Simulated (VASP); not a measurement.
# Si (P6_3/mmc) in VASP: relaxation of cell and atoms with r2SCAN

Aim: the relaxation of cell and atoms of Si with r2SCAN.

Program: VASP 6.6.1. These are calculated values, not measurements. Logs are shortened: lines on timing, memory, paths and dates and some standing lists are left out, and cuts for length are marked.

**1. The cell of the first run**

It takes space group P6_3/mmc (No. 194, hexagonal). Conventional cell: a = 3.859 Å, b = 3.859 Å, c = 12.676 Å, α = 90.00°, β = 90.00°, γ = 120.00°. Si (site symmetry 3m) has 4 Si at 2.36 to 2.37 Å within 3.1 Å. Si (site symmetry 3m) has 4 Si at 2.37 to 2.39 Å within 3.1 Å.

This isn't the form of Si at room conditions, which is diamond.

**2. Relaxation of cell and atoms, r2SCAN**

The input, POSCAR:

```
Si
1.0
    3.8589853015      0.0000000000      0.0000000000
   -1.9294926508      3.3419793039      0.0000000000
    0.0000000000      0.0000000000     12.6760053964
Si
8
Direct
    0.0000000000      0.0000000000      0.0005003176
    0.3333333333      0.6666666667      0.2496538929
    0.0000000000      0.0000000000      0.5005003176
    0.6666666667      0.3333333333      0.7496538929
    0.0000000000      0.0000000000      0.1869996824
    0.3333333333      0.6666666667      0.4378461071
    0.0000000000      0.0000000000      0.6869996824
    0.6666666667      0.3333333333      0.9378461071
```

The input, INCAR.step1:

```
SYSTEM = Si
  PREC = Accurate
  ENCUT = 600
  ISMEAR = -1
  SIGMA = 0.02
  LREAL = .FALSE.
  LASPH = .TRUE.
  NELM = 100
  GGA = PE
  ALGO = Normal
  EDIFF = 1E-4
  LWAVE = .TRUE.
  LCHARG = .FALSE.
```

The input, INCAR.step2:

```
SYSTEM = Si
  PREC = Accurate
  ENCUT = 600
  EDIFF = 1E-6
  ISMEAR = -1
  SIGMA = 0.02
  LREAL = .FALSE.
  LASPH = .TRUE.
  NELM = 100
  ALGO = Normal
  ISIF = 3
  LWAVE = .FALSE.
  LCHARG = .FALSE.
  METAGGA = R2SCAN
  LMIXTAU = .TRUE.
  IBRION = 2
  NSW = 80
  EDIFFG = -0.005
  ISTART = 1
```

The input, KPOINTS:

```
regular mesh
0
G
  12 12 2
  0 0 0
```

Potentials or basis: VASP PAW PBE potentials, release 64 (Si).

Run with:

```console
> cat potpaw_PBE.64/Si/POTCAR > POTCAR
> cp INCAR.step1 INCAR
> mpirun -np 1 vasp_std > vasp.out
> cp INCAR.step2 INCAR
> mpirun -np 1 vasp_std > vasp.out
```

OUTCAR:

```text
SYSTEM = Si
   PREC = Accurate
   ENCUT = 600
   EDIFF = 1E-6
   ISMEAR = -1
   LREAL = .FALSE.
   LASPH = .TRUE.
   NELM = 100
   ISIF = 3
   METAGGA = R2SCAN
   IBRION = 2
   NSW = 80
   EDIFFG = -0.005
   ISTART = 1

 ion  position               nearest neighbor table
   1  0.000  0.000  0.001-   5 2.36   8 2.37   8 2.37   8 2.37
   2  0.333  0.667  0.250-   5 2.37   5 2.37   5 2.37   6 2.39
   3  0.000  0.000  0.501-   7 2.36   6 2.37   6 2.37   6 2.37
   4  0.667  0.333  0.750-   7 2.37   7 2.37   7 2.37   8 2.39
   5  0.000  0.000  0.187-   1 2.36   2 2.37   2 2.37   2 2.37
   6  0.333  0.667  0.438-   3 2.37   3 2.37   3 2.37   2 2.39
   7  0.000  0.000  0.687-   3 2.36   4 2.37   4 2.37   4 2.37
   8  0.667  0.333  0.938-   1 2.37   1 2.37   1 2.37   4 2.39

  LATTYP: Found a hexagonal cell.
 ALAT       =     3.8589853015
 C/A-ratio  =     3.2848027152

  Lattice vectors:

 A1 = (   3.8589853015,   0.0000000000,   0.0000000000)
 A2 = (  -1.9294926508,   3.3419793039,   0.0000000000)
 A3 = (   0.0000000000,   0.0000000000,  12.6760053964)

Analysis of symmetry for initial positions (statically):
=====================================================================
 Subroutine PRICEL returns:
 Original cell was already a primitive cell.

 Routine SETGRP: Setting up the symmetry group for a
 hexagonal supercell.

 Subroutine GETGRP returns: Found 24 space group operations
 (whereof  6 operations were pure point group operations)
 out of a pool of 24 trial point group operations.

The static configuration has the point symmetry C_3v.
 The point group associated with its full space group is D_6h.

Analysis of symmetry for dynamics (positions and initial velocities):
=====================================================================
 Subroutine PRICEL returns:
 Original cell was already a primitive cell.

 Routine SETGRP: Setting up the symmetry group for a
 hexagonal supercell.

 Subroutine GETGRP returns: Found 24 space group operations
 (whereof  6 operations were pure point group operations)
 out of a pool of 24 trial point group operations.

The dynamic configuration has the point symmetry C_3v.
 The point group associated with its full space group is D_6h.

 Subroutine INISYM returns: Found 24 space group operations
 (whereof  6 operations are pure point group operations),
 and found     1 'primitive' translations

----------------------------------------------------------------------------------------

                                     Primitive cell

  volume of cell :     163.4780

  direct lattice vectors                    reciprocal lattice vectors
     3.858985302  0.000000000  0.000000000     0.259135478  0.149611938  0.000000000
    -1.929492651  3.341979304  0.000000000     0.000000000  0.299223876  0.000000000
     0.000000000  0.000000000 12.676005396     0.000000000  0.000000000  0.078889206

  length of vectors
     3.858985302  3.858985301 12.676005396     0.299223876  0.299223876  0.078889206

  position of ions in fractional coordinates (direct lattice)
     0.000000000  0.000000000  0.000500318
     0.333333333  0.666666667  0.249653893
     0.000000000  0.000000000  0.500500318
     0.666666667  0.333333333  0.749653893
     0.000000000  0.000000000  0.186999682
     0.333333333  0.666666667  0.437846107
     0.000000000  0.000000000  0.686999682
     0.666666667  0.333333333  0.937846107

  ion indices of the primitive-cell ions
   primitive index   ion index
                 1           1
                 2           2
                 3           3
                 4           4
                 5           5
                 6           6
                 7           7
                 8           8

----------------------------------------------------------------------------------------

 KPOINTS: regular mesh

Automatic generation of k-mesh.
 Grid dimensions read from file:
 generate k-points for:   12   12    2

 Generating k-lattice:

  Cartesian coordinates                     Fractional coordinates (reciprocal lattice)
     0.021594623  0.012467661  0.000000000     0.083333333 -0.000000000  0.000000000
     0.000000000  0.024935323  0.000000000     0.000000000  0.083333333  0.000000000
     0.000000000  0.000000000  0.039444603     0.000000000  0.000000000  0.500000000

  Length of vectors
     0.024935323  0.024935323  0.039444603

  Shift w.r.t. Gamma in fractional coordinates (k-lattice)
     0.000000000  0.000000000  0.000000000

 Subroutine IBZKPT returns following result:
 ===========================================

 Found     38 irreducible k-points:

 Following reciprocal coordinates:
            Coordinates               Weight
  0.000000  0.000000  0.000000      1.000000
  0.083333  0.000000  0.000000      6.000000
  0.166667 -0.000000  0.000000      6.000000
  0.250000  0.000000  0.000000      6.000000
  0.333333  0.000000  0.000000      6.000000
  0.416667  0.000000  0.000000      6.000000
[... 16 lines left out ...]
  0.250000  0.000000  0.500000      6.000000
  0.333333  0.000000  0.500000      6.000000
 [... further k-points ...]
   k-points           NKPTS =     38   k-points in BZ     NKDIM =     38   number of bands    NBANDS=     21
   number of dos      NEDOS =    301   number of ions     NIONS =      8
   total plane-waves  NPLWV = 110592
   dimension x,y,z NGX =    32 NGY =   32 NGZ =  108
   dimension x,y,z NGXF=    64 NGYF=   64 NGZF=  216
   ions per type =               8
   NGX,Y,Z   is equivalent  to a cutoff of  13.79, 13.79, 14.16 a.u.
   NGXF,Y,Z  is equivalent  to a cutoff of  27.57, 27.57, 28.33 a.u.
 SYSTEM =  Si
   PREC   = accura    normal or accurate (medium, high low for compatibility)
   ISTART =      1    job   : 0-new  1-cont  2-samecut
   ICHARG =      0    charge: 1-file 2-atom 10-const
   ISPIN  =      1    spin polarized calculation?
   LNONCOLLINEAR =      F non collinear calculations
   LSORBIT =      F    spin-orbit coupling
   LASPH  =      T    aspherical Exc in radial PAW
   ENCUT  =  600.0 eV  44.10 Ry    6.64 a.u.   7.71  7.71 25.32*2*pi/ulx,y,z
   NELM   =    100;   NELMIN=  2; NELMDL=  0     # of ELM steps
   EDIFF  = 0.1E-05   stopping-criterion for ELM
   LREAL  =      F    real-space projection
   EDIFFG = -.5E-02   stopping-criterion for IOM
   NSW    =     80    number of steps for IOM
   IBRION =      2    ionic relax: 0-MD 1-quasi-New 2-CG
   NFREE  =      1    steps in history (QN), initial steepest desc. (CG)
   ISIF   =      3    stress and relaxation
   ISYM   =      2    0-nonsym 1-usesym 2-fastsym
   POTIM  = 0.5000    time-step for ionic-motion
   TEBEG  =    0.0;   TEEND  =   0.0 temperature during run
   PSTRESS=    0.0 pullay stress
   NELECT =      32.0000    total number of electrons
   NUPDOWN=      -1.0000    fix difference up-down
   EMIN   =  10.00;   EMAX   =-10.00  energy-range for DOS
   EFERMI =   0.00;   METHOD = LEGACY
   ISMEAR =    -1;   SIGMA  =   0.02  broadening in eV -4-tet -1-fermi 0-gaus
   EFERMI_NEDOS =   21; number of points for ismear=-14 and -15
   IALGO  =     38    algorithm
   IMIX   =      4    mixing-type and parameters
     AMIX     =   0.40;   BMIX     =  1.00
     AMIX_MAG =   1.60;   BMIX_MAG =  1.00
  volume/ion in A,a.u.               =      20.43       137.90
  Fermi-wavevector in a.u.,A,eV,Ry     =   0.950543  1.796266 12.293297  0.903532
  Thomas-Fermi vector in A             =   2.078929
   LORBIT       =      0    0 simple, 1 ext, 2 COOP (PROOUT), +10 PAW based schemes
   METAGGA = R2SCAN    functional components
   LHFCALC =     F    Hartree Fock is set to
   AEXX    =    0.0000 exact exchange contribution
   IVDW    =     0    specifies the selected vdW correction
   LEPSILON=     F    determine dielectric tensor
   LRPA    =     F    only Hartree local field effects (RPA)
 conjugate gradient relaxation of ions
 non-spin polarized calculation
  energy-cutoff  :      600.00
  volume of cell :      163.48
 maximum number of plane-waves:      5507
 NGX is ok and might be reduce to    32

--------------------------------------- Ionic step        1  -------------------------------------------

 number of electron      32.0000000 magnetization

 Free energy of the ion-electron system (eV)
  ---------------------------------------------------
  ext. energy  EPLUGINS =         0.00000000
  ---------------------------------------------------
  free energy    TOTEN  =       -70.15199462 eV

  energy without entropy =      -70.15199462  energy(sigma->0) =      -70.15199462

------------------------ aborting loop because EDIFF is reached ----------------------------------------

  FORCE on cell =-STRESS in cart. coord.  units (eV):
  Direction    XX          YY          ZZ          XY          YZ          ZX
  --------------------------------------------------------------------------------------
  -------------------------------------------------------------------------------------
  Total       -1.5994622     -1.5994622     -1.5059755      0.0000000      0.0000000      0.0000000
  in kB      -15.6756392    -15.6756392    -14.7594163      0.0000000      0.0000000      0.0000000
  external PRESSURE =     -15.3702316 kB  Pullay stress =       0.0000000 kB
[... 153 lines left out ...]
  energy  without entropy=      -70.1649214732  energy(sigma->0) =      -70.16492147

--------------------------------------- Ionic step        5  -------------------------------------------

 number of electron      32.0000000 magnetization

 Free energy of the ion-electron system (eV)
  ---------------------------------------------------
  ext. energy  EPLUGINS =         0.00000000
  ---------------------------------------------------
  free energy    TOTEN  =       -70.16493273 eV

  energy without entropy =      -70.16493273  energy(sigma->0) =      -70.16493273

 E-fermi :   6.1887     XC(G=0):  -9.8366

 val. band max:        5.8139990634   @ k =   0.0000   0.0000   0.0000
 cond. band min:       6.5902351964   @ k =   0.5000   0.0000   0.0000
 fundamental gap:      0.7762361329
 Fermi energy:         6.1887215203

 k-point     1 :       0.0000    0.0000    0.0000
  band No.  band energies     occupation
      1      -6.8114      2.00000
      2      -5.9861      2.00000
      3      -5.9689      2.00000
      4      -4.3904      2.00000
      5      -1.5616      2.00000
      6       1.5811      2.00000
[... 550 lines left out ...]
      5      -1.0206      2.00000
      6      -1.0206      2.00000
[... 13 lines left out ...]
     20       8.0643      0.00000
     21       8.6610      0.00000

 [... further k-points ...]
[... 5 lines left out ...]
  --------------------------------------------------------------------------------------
  -------------------------------------------------------------------------------------
  Total       -0.0377921     -0.0377921     -0.0053307      0.0000000     -0.0000000      0.0000000
  in kB       -0.3763723     -0.3763723     -0.0530887      0.0000000     -0.0000000      0.0000000
  external PRESSURE =      -0.2686111 kB  Pullay stress =       0.0000000 kB
[... 23 lines left out ...]
  FREE ENERGIE OF THE ION-ELECTRON SYSTEM (eV)
  ---------------------------------------------------
  free  energy   TOTEN  =       -70.1649327273 eV

  energy  without entropy=      -70.1649327272  energy(sigma->0) =      -70.16493273

 reached required accuracy - stopping structural energy minimisation
```

Run time: 47 min. Hardware: 1 thread of Oxide Virtual Turin-like, shared host; peak memory 0.38 GiB.

What came out:

```yaml
Free_energy: -70.1649 eV
Relaxed_volume: 20.11 Å³/atom
Relaxed_cell: a = 3.838 Å, b = 3.838 Å, c = 12.613 Å, α = 90.00°, β = 90.00°, γ = 120.00°
Space_group_after_relaxing_to_0.1_Å: P6_3/mmc (No. 194)
Energy_gained_by_relaxing: 1.6 meV/atom
Ionic_steps: 5
Pressure_after_relaxing: 0.0 GPa
Band_gap_on_the_k_mesh: 0.78 eV (least direct gap 1.62 eV)
```

The path:
```tsv
step	energy change (eV)	largest force (eV/Å)	pressure (GPa)	volume (Å³)
1	0.0000	0.0072	-1.54	163.48
2	-0.0056	0.0136	1.22	158.88
3	-0.0129	0.0078	0.00	160.83
4	-0.0129	0.0078	-0.03	160.88
5	-0.0129	0.0006	-0.03	160.88
```

Final structure:
```
Si
1.0
     3.83778    0.00000    0.00000
    -1.91889    3.32361    0.00000
     0.00000    0.00000   12.61258
Si
8
Direct
  0.00000 0.00000 0.00054
  0.33333 0.66667 0.24967
  0.00000 0.00000 0.50054
  0.66667 0.33333 0.74967
  0.00000 0.00000 0.18696
  0.33333 0.66667 0.43783
  0.00000 0.00000 0.68696
  0.66667 0.33333 0.93783
```

Caveat: the PAW data sets were made with another functional, which shifts forces and pressure a little.
